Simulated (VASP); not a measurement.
Here is a VASP 6.6.1 calculation.

The input INCAR:

```
PREC     = Accurate       # precision mode
ENCUT    = 520            # plane-wave cutoff, eV
EDIFF    = 1E-6           # SCF threshold, eV
ISMEAR   = -1             # smearing method
SIGMA    = 0.05           # smearing width, eV
LREAL    = F              # projectors in reciprocal space
LASPH    = T              # aspherical terms in the spheres
NELM     = 120            # most SCF steps
ALGO     = Normal         # electronic algorithm
ISIF     = 2              # what is computed and relaxed
LWAVE    = F              # write WAVECAR
LCHARG   = T              # write CHGCAR
GGA      = PS             # functional
LELF     = T              # ELF
LVHAR    = T            
NBANDS   = 34             # bands
GGA_COMPAT= F            
NELMDL   = -8
```

KPOINTS

```
Automatic mesh
0
Gamma
  1 1 1
```

POSCAR

```
Al12HC
1.0
    5.7275650000      0.0000000000      0.0000000000
    2.8637820000      4.9602170000      0.0000000000
    0.0000000000      0.0000000000     16.6765370000
Al C H
12 1 1
Direct
    0.1666666208      0.1666667003      0.0599644878
    0.6666667081      0.1666667003      0.0599644878
    0.1666666712      0.6666665995      0.0599644878
    0.6666667585      0.6666665995      0.0599644878
   -0.1624971264      0.3382390327      0.1875747945
    0.3371339221      0.3361518256      0.1890395470
   -0.1646881330      0.8376210154      0.1889921751
    0.3263948532      0.8268573734      0.1837347286
   -0.0155274200      0.0284872617      0.3128262780
    0.4747454709     -0.0253484878      0.3102352125
    0.0246920914      0.5250191675      0.3182296780
    0.5286979848      0.4846866579      0.3131599804
    0.2055119562      0.7057886782      0.3744069887
    0.7208767043      0.2193891920      0.3780780746
```

Potentials or basis: VASP PAW PBE potentials, release 64 (Al, C, H).

Run with:

```console
$ cat potpaw_PBE.64/Al/POTCAR potpaw_PBE.64/C/POTCAR potpaw_PBE.64/H/POTCAR > POTCAR
$ mpirun -np 1 vasp_gam > vasp.out
```

Task: Predict the band gap on the k mesh.

Result: Zero (an odd number of electrons rules out a gap without spin polarisation).

Task: Estimate the largest force.

Result: 0.443 eV/Å.

Forces on the atoms (eV/Å):
```
Al  -0.085 -0.315  0.300
Al   0.333  0.194 -0.141
Al   0.067  0.042 -0.395
Al  -0.316  0.087  0.297
Al  -0.004 -0.003  0.003
Al   0.023 -0.004 -0.013
Al   0.014  0.016 -0.022
Al  -0.006 -0.008 -0.019
Al  -0.007  0.003  0.004
Al   0.001  0.007  0.000
Al  -0.016 -0.012 -0.021
Al   0.001 -0.032 -0.007
C   -0.003  0.002  0.027
H   -0.002  0.022 -0.013
```

Caveat: the k points lie up to 1.27 Å⁻¹ apart, too coarse for converged energies and pressures of a metal; there is no dipole correction, which matters where the two faces differ; the PAW data sets were made with another functional, which shifts forces and pressure a little.

The PBEsol single point behind this (14 atoms in its input) took 68 s of wall time on one MPI rank of Intel Xeon 8481C. The host was shared, so the time is rough.
